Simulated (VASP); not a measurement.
# Zr in VASP: single point with PBEsol+D3(BJ)

Aim: the single point of Zr with PBEsol+D3(BJ).

Everything below comes from runs of VASP 6.6.1. Logs are shortened: lines on timing, memory, paths and dates and some standing lists are left out, and cuts for length are marked.

## (1) The cell of the first run

The cell holds a slab with vacuum, 4 atoms: a = 3.240 Å, b = 3.240 Å, c = 27.805 Å, α = 90.00°, β = 90.00°, γ = 120.00°.

## (2) Single point, PBEsol+D3(BJ)

INCAR

```
SYSTEM = Zr
PREC = Accurate
ENCUT = 400
EDIFF = 1E-6
ISMEAR = 1
SIGMA = 0.1
LREAL = .False.
LASPH = .True.
NELM = 120
ALGO = Normal
ISIF = 2
LWAVE = .False.
LCHARG = .False.
LDIPOL = .True.
IDIPOL = 3
DIPOL = 0.5 0.5 0.383
GGA = PS
IVDW = 12
NBANDS = 32
GGA_COMPAT = .False.
NELMDL = -8
```

KPOINTS

```
regular mesh
0
Gamma
  12 12 1
  0 0 0
```

POSCAR

```
Zr
1.0
    3.2404358845      0.0000000000      0.0000000000
   -1.6202179422      2.8062997953      0.0000000000
    0.0000000000      0.0000000000     27.8047234348
Zr
4
Direct
    0.6666666667      0.3333333333      0.2517557859
    0.3333333333      0.6666666667      0.3362432937
    0.6666666667      0.3333333333      0.4279883441
    0.3333333333      0.6666666667      0.5150619381
```

Potentials or basis: VASP PAW PBE potentials, release 64 (Zr_sv).

Launch:

```
cat potpaw_PBE.64/Zr_sv/POTCAR > POTCAR
mpirun -np 1 vasp_std > vasp.out
```

OUTCAR:

```text
SYSTEM = Zr
   PREC = Accurate
   ENCUT = 400
   EDIFF = 1E-6
   ISMEAR = 1
   LREAL = .False.
   LASPH = .True.
   NELM = 120
   ISIF = 2
   GGA = PS
   IVDW = 12
   NELMDL = -8
 IVDW          = 12

 ion  position               nearest neighbor table
   1  0.667  0.333  0.252-   2 3.00   2 3.00   2 3.00
   2  0.333  0.667  0.336-   1 3.00   1 3.00   1 3.00   3 3.16   3 3.16   3 3.16
   3  0.667  0.333  0.428-   4 3.06   4 3.06   4 3.06   2 3.16   2 3.16   2 3.16
   4  0.333  0.667  0.515-   3 3.06   3 3.06   3 3.06

  LATTYP: Found a hexagonal cell.
 ALAT       =     3.2404358845
 C/A-ratio  =     8.5805504030

  Lattice vectors:

 A1 = (   3.2404358845,   0.0000000000,   0.0000000000)
 A2 = (  -1.6202179422,   2.8062997953,   0.0000000000)
 A3 = (   0.0000000000,   0.0000000000,  27.8047234348)

Analysis of symmetry for initial positions (statically):
=====================================================================
 Subroutine PRICEL returns:
 Original cell was already a primitive cell.

 Routine SETGRP: Setting up the symmetry group for a
 hexagonal supercell.

 Subroutine GETGRP returns: Found  6 space group operations
 (whereof  6 operations were pure point group operations)
 out of a pool of 24 trial point group operations.

The static configuration has the point symmetry C_3v.

Analysis of symmetry for dynamics (positions and initial velocities):
=====================================================================
 Subroutine PRICEL returns:
 Original cell was already a primitive cell.

 Routine SETGRP: Setting up the symmetry group for a
 hexagonal supercell.

 Subroutine GETGRP returns: Found  6 space group operations
 (whereof  6 operations were pure point group operations)
 out of a pool of 24 trial point group operations.

The dynamic configuration has the point symmetry C_3v.

 Subroutine INISYM returns: Found  6 space group operations
 (whereof  6 operations are pure point group operations),
 and found     1 'primitive' translations

----------------------------------------------------------------------------------------

                                     Primitive cell

  volume of cell :     252.8460

  direct lattice vectors                    reciprocal lattice vectors
     3.240435885  0.000000000  0.000000000     0.308600459  0.178170558  0.000000000
    -1.620217942  2.806299795  0.000000000     0.000000000  0.356341116  0.000000000
     0.000000000  0.000000000 27.804723435     0.000000000  0.000000000  0.035965112

  length of vectors
     3.240435885  3.240435884 27.804723435     0.356341116  0.356341116  0.035965112

  position of ions in fractional coordinates (direct lattice)
     0.666666667  0.333333333  0.251755786
     0.333333333  0.666666667  0.336243294
     0.666666667  0.333333333  0.427988344
     0.333333333  0.666666667  0.515061938

  ion indices of the primitive-cell ions
   primitive index   ion index
                 1           1
                 2           2
                 3           3
                 4           4

----------------------------------------------------------------------------------------

 KPOINTS: regular mesh

Automatic generation of k-mesh.
 Grid dimensions read from file:
 generate k-points for:   12   12    1

 Generating k-lattice:

  Cartesian coordinates                     Fractional coordinates (reciprocal lattice)
     0.025716705  0.014847546  0.000000000     0.083333333 -0.000000000  0.000000000
     0.000000000  0.029695093  0.000000000     0.000000000  0.083333333  0.000000000
     0.000000000  0.000000000  0.035965112     0.000000000  0.000000000  1.000000000

  Length of vectors
     0.029695093  0.029695093  0.035965112

  Shift w.r.t. Gamma in fractional coordinates (k-lattice)
     0.000000000  0.000000000  0.000000000

 Subroutine IBZKPT returns following result:
 ===========================================

 Found     19 irreducible k-points:

 Following reciprocal coordinates:
            Coordinates               Weight
  0.000000  0.000000  0.000000      1.000000
  0.083333  0.000000  0.000000      6.000000
  0.166667  0.000000  0.000000      6.000000
  0.250000 -0.000000  0.000000      6.000000
  0.333333 -0.000000  0.000000      6.000000
  0.416667  0.000000  0.000000      6.000000
[... 11 lines left out ...]
  0.333333  0.250000  0.000000     12.000000
  0.333333  0.333333  0.000000      2.000000
   k-points           NKPTS =     19   k-points in BZ     NKDIM =     19   number of bands    NBANDS=     32
   number of dos      NEDOS =    301   number of ions     NIONS =      4
   total plane-waves  NPLWV = 110592
   dimension x,y,z NGX =    24 NGY =   24 NGZ =  192
   dimension x,y,z NGXF=    48 NGYF=   48 NGZF=  384
   ions per type =               4
   NGX,Y,Z   is equivalent  to a cutoff of  12.31, 12.31, 11.48 a.u.
   NGXF,Y,Z  is equivalent  to a cutoff of  24.63, 24.63, 22.96 a.u.
 SYSTEM =  Zr
   PREC   = accura    normal or accurate (medium, high low for compatibility)
   ISTART =      0    job   : 0-new  1-cont  2-samecut
   ICHARG =      2    charge: 1-file 2-atom 10-const
   ISPIN  =      1    spin polarized calculation?
   LNONCOLLINEAR =      F non collinear calculations
   LSORBIT =      F    spin-orbit coupling
   LASPH  =      T    aspherical Exc in radial PAW
   ENCUT  =  400.0 eV  29.40 Ry    5.42 a.u.   5.28  5.28 45.34*2*pi/ulx,y,z
   NELM   =    120;   NELMIN=  2; NELMDL= -8     # of ELM steps
   EDIFF  = 0.1E-05   stopping-criterion for ELM
   LREAL  =      F    real-space projection
   EDIFFG = 0.1E-04   stopping-criterion for IOM
   NSW    =      0    number of steps for IOM
   IBRION =     -1    ionic relax: 0-MD 1-quasi-New 2-CG
   NFREE  =      0    steps in history (QN), initial steepest desc. (CG)
   ISIF   =      2    stress and relaxation
   ISYM   =      2    0-nonsym 1-usesym 2-fastsym
   POTIM  = 0.5000    time-step for ionic-motion
   TEBEG  =    0.0;   TEEND  =   0.0 temperature during run
   PSTRESS=    0.0 pullay stress
   NELECT =      48.0000    total number of electrons
   NUPDOWN=      -1.0000    fix difference up-down
   EMIN   =  10.00;   EMAX   =-10.00  energy-range for DOS
   EFERMI =   0.00;   METHOD = LEGACY
   ISMEAR =     1;   SIGMA  =   0.10  broadening in eV -4-tet -1-fermi 0-gaus
   EFERMI_NEDOS =   21; number of points for ismear=-14 and -15
   IALGO  =     38    algorithm
   IMIX   =      4    mixing-type and parameters
     AMIX     =   0.40;   BMIX     =  1.00
     AMIX_MAG =   1.60;   BMIX_MAG =  1.00
  volume/ion in A,a.u.               =      63.21       426.57
  Fermi-wavevector in a.u.,A,eV,Ry     =   0.940885  1.778015 12.044756  0.885265
  Thomas-Fermi vector in A             =   2.068341
   LORBIT       =      0    0 simple, 1 ext, 2 COOP (PROOUT), +10 PAW based schemes
   GGA     = PS    functional components
   LHFCALC =     F    Hartree Fock is set to
   AEXX    =    0.0000 exact exchange contribution
   IVDW    =    12    specifies the selected vdW correction
   LEPSILON=     F    determine dielectric tensor
   LRPA    =     F    only Hartree local field effects (RPA)
 non-spin polarized calculation
 Methfessel and Paxton  Order N= 1 SIGMA  =   0.10
  energy-cutoff  :      400.00
  volume of cell :      252.85
 maximum number of plane-waves:      4621
 NGX is ok and might be reduce to    24

 dipolmoment           0.000000      0.000000     -0.000696 electrons x Angstroem

 number of electron      48.0000001 magnetization

 dipolmoment           0.000000      0.000000      0.001821 electrons x Angstroem

 Free energy of the ion-electron system (eV)
  ---------------------------------------------------
  ext. energy  EPLUGINS =         0.00000000
  ---------------------------------------------------
  free energy    TOTEN  =       -34.28764905 eV

  energy without entropy =      -34.28037968  energy(sigma->0) =      -34.28522592

 E-fermi :   0.6720     XC(G=0):  -4.8033

 val. band max:        0.6682766108   @ k =   0.3333   0.0833   0.0000
 cond. band min:       0.6771614115   @ k =   0.4167   0.1667   0.0000
 fundamental gap:      0.0088848007
 Fermi energy:         0.6719867223

 k-point     1 :       0.0000    0.0000    0.0000
  band No.  band energies     occupation
      1     -48.2296      2.00000
      2     -48.1853      2.00000
      3     -47.8252      2.00000
      4     -47.7264      2.00000
      5     -26.6397      2.00000
      6     -26.5146      2.00000
[... 24 lines left out ...]
     31       1.9732     -0.00000
     32       1.9732     -0.00000

 k-point     2 :       0.0833    0.0000    0.0000
  band No.  band energies     occupation
      1     -48.2237      2.00000
      2     -48.1791      2.00000
      3     -47.8193      2.00000
      4     -47.7225      2.00000
      5     -26.6227      2.00000
      6     -26.5078      2.00000
[... 24 lines left out ...]
     31       1.9962     -0.00000
     32       2.1006     -0.00000

 k-point     3 :       0.1667    0.0000    0.0000
  band No.  band energies     occupation
      1     -48.2075      2.00000
      2     -48.1621      2.00000
      3     -47.8029      2.00000
      4     -47.7120      2.00000
      5     -26.5762      2.00000
      6     -26.4912      2.00000
[... 24 lines left out ...]
     31       2.1361     -0.00000
     32       2.3115     -0.00000

 k-point     4 :       0.2500   -0.0000    0.0000
  band No.  band energies     occupation
      1     -48.1853      2.00000
      2     -48.1388      2.00000
      3     -47.7800      2.00000
      4     -47.6981      2.00000
      5     -26.5170      2.00000
      6     -26.4783      2.00000
[... 479 lines left out ...]
     31       3.1508      0.00000
     32       3.5773      0.00000

 k-point    18 :       0.3333    0.2500    0.0000
  band No.  band energies     occupation
      1     -48.1322      2.00000
      2     -48.0831      2.00000
      3     -47.7222      2.00000
      4     -47.6683      2.00000
      5     -26.4946      2.00000
      6     -26.4772      2.00000
[... 24 lines left out ...]
     31       3.3145      0.00000
     32       4.0245      0.00000

 k-point    19 :       0.3333    0.3333    0.0000
  band No.  band energies     occupation
      1     -48.1292      2.00000
      2     -48.0799      2.00000
      3     -47.7186      2.00000
      4     -47.6669      2.00000
      5     -26.4408      2.00000
      6     -26.4361      2.00000
[... 24 lines left out ...]
     31       3.4245      0.00000
     32       4.1399      0.00000

------------------------ aborting loop because EDIFF is reached ----------------------------------------

 vacuum level on the upper side and lower side of the slab       (xc-potential included)        -0.114        -0.151

 Edisp (eV)   -1.67369

 E8    (eV) :    -1.2574

  FORCE on cell =-STRESS in cart. coord.  units (eV):
  Direction    XX          YY          ZZ          XY          YZ          ZX
  --------------------------------------------------------------------------------------
  -------------------------------------------------------------------------------------
  Total      -4.50329    -4.50329    -0.72854    -0.00000     0.00000    -0.00000
  in kB     -28.53546   -28.53546    -4.61648    -0.00000     0.00000    -0.00000
  external pressure =      -20.56 kB  Pullay stress =        0.00 kB

 VOLUME and BASIS-vectors are now :
 -----------------------------------------------------------------------------
  energy-cutoff  :      400.00
  volume of cell :      252.85
      direct lattice vectors                 reciprocal lattice vectors
     3.240435885  0.000000000  0.000000000     0.308600459  0.178170558  0.000000000
    -1.620217942  2.806299795  0.000000000     0.000000000  0.356341116  0.000000000
     0.000000000  0.000000000 27.804723435     0.000000000  0.000000000  0.035965112

 POSITION                                       TOTAL-FORCE (eV/Angst)
 -----------------------------------------------------------------------------------
      1.62022      0.93543      7.00000        -0.000000     -0.000000     -0.016332
     -0.00000      1.87087      9.34915         0.000000     -0.000000     -0.068112
      1.62022      0.93543     11.90010        -0.000000     -0.000000      0.418976
     -0.00000      1.87087     14.32115        -0.000000      0.000000     -0.334532
 -----------------------------------------------------------------------------------
    total drift:                                0.000000     -0.000000     -0.000011

  FREE ENERGIE OF THE ION-ELECTRON SYSTEM (eV)
  ---------------------------------------------------
  free  energy   TOTEN  =       -35.9613365345 eV

  energy  without entropy=      -35.9540671637  energy(sigma->0) =      -35.95891341

 vacuum level on the upper side and lower side of the slab         4.771         4.735
```

Wall time 6.3 min (1 thread of AMD EPYC (Zen 3), shared host); peak memory 0.31 GiB.

What came out:

```
Free energy                : -35.9613 eV
Largest force              : 0.419 eV/Å
Band gap on the k mesh     : zero (bands 24 and 25 overlap by 1.06 eV)
Dispersion energy per atom : -0.418 eV
```

Forces on the atoms (eV/Å):
```
Zr   0.000  0.000 -0.016
Zr   0.000  0.000 -0.068
Zr   0.000  0.000  0.419
Zr   0.000  0.000 -0.335
```

Caveat: the PAW data sets were made with another functional, which shifts forces and pressure a little.
